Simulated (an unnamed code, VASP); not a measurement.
## One calculation of TiAl, two programs

```
CELL_PARAMETERS angstrom
2.86860 0.00000 0.00000
-1.43430 2.48428 0.00000
0.00000 0.00000 4.65704
ATOMIC_POSITIONS crystal
Ti 0.00000 0.00000 0.00000
Al 0.33333 0.66667 0.50000
```

Change from the starting cell: strain +0.0050 x Voigt [0, 0, 1, 0, 0, 0], atoms carried along.

Alike in both runs: task single point; functional r2SCAN; k mesh 24 × 24 × 14; occupations gaussian, width 0.15 eV; no spin polarisation.

|  | VASP | unnamed code |
| --- | --- | --- |
| version | VASP 6.6.1 | unnamed code |
| potentials or method | VASP PAW PBE potentials, release 64 (Ti_sv, Al) | scalar-relativistic, plane waves, PAW |
| plane-wave cutoff (eV) | 520 | 500 |
| valence electrons in the cell | 15 | 15 |

```tsv
	VASP	unnamed code	unnamed code less VASP
gap on the k mesh at the Fermi level (eV)	none	none	-
pressure (GPa)	-0.5	-0.6	-0.09
traceless stress, the component that is largest in VASP (GPa)	-0.70	-0.71	-0.004
```

VASP's potentials were made for PBE, not for r2SCAN. A gap of «none» marks a metal or a gap that the smearing closes.

Cost of the runs:

- unnamed code: 73 s of wall time on 1 thread of an Intel Xeon at 2.5 GHz (Skylake/Cascade Lake), started by `dft run input.yaml --threads 1 --pin off --max-ram 2560MiB --backend cpu --events-out ev --progress --plain --runs-dir out`.

Each time is that of a single run on a host shared with other jobs, which can slow it. A run may also have computed things that aren't shown. The unnamed code was a development build.
